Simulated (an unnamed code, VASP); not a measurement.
**One calculation of VN, two programs**

```xyz
2
Lattice="0.0000 2.0213 2.0213 2.0213 0.0000 2.0213 2.0213 2.0213 0.0000" Properties=species:S:1:pos:R:3 pbc="T T T"
V     0.0000    0.0000    0.0000
N     2.0213    2.0213    2.0213
```

Alike in both runs: functional LDA; k mesh 18 × 18 × 18; occupations gaussian, width 0.1 eV; no spin polarisation.

The unnamed code relaxed the structure, and its values are those at the end. VASP's run is a single point on that final structure, the one shown.

|  | VASP | unnamed code |
| --- | --- | --- |
| version | VASP 6.6.1 | unnamed code |
| potentials or method | VASP PAW LDA potentials, release 64 (V_sv, N), cutoff 600 eV | scalar-relativistic, plane waves, PAW |
| valence electrons in the cell | 18 | 18 |

|  | VASP | unnamed code | unnamed code less VASP |
| --- | --- | --- | --- |
| gap on the k mesh at the Fermi level (eV) | none | none | - |
| pressure (GPa) | 1.1 | 0.0 | -1.07 |

LDA's correlation is that of Perdew and Zunger in VASP and of Perdew and Wang (1992) in the unnamed code. A gap of «none» marks a metal or a gap that the smearing closes.

Run times:

|  | unnamed code | VASP |
| --- | --- | --- |
| wall time | 2 s | not given |
| run on | 4 threads | 1 core |
| processor | Intel Xeon 6975P-C (Granite Rapids) | Intel Xeon 6975P-C (Granite Rapids) |
| launch command | `dft run input.yaml --threads 4 --pin off --max-ram 11264MiB --backend cpu --events-out ev --progress --plain --runs-dir out` | `mpirun -np 1 vasp_std > vasp.out` |

Each run was timed once on a host shared with other jobs, which can slow it. The unnamed code's time covers its whole relaxation, of 4 steps. The unnamed code was a development build.
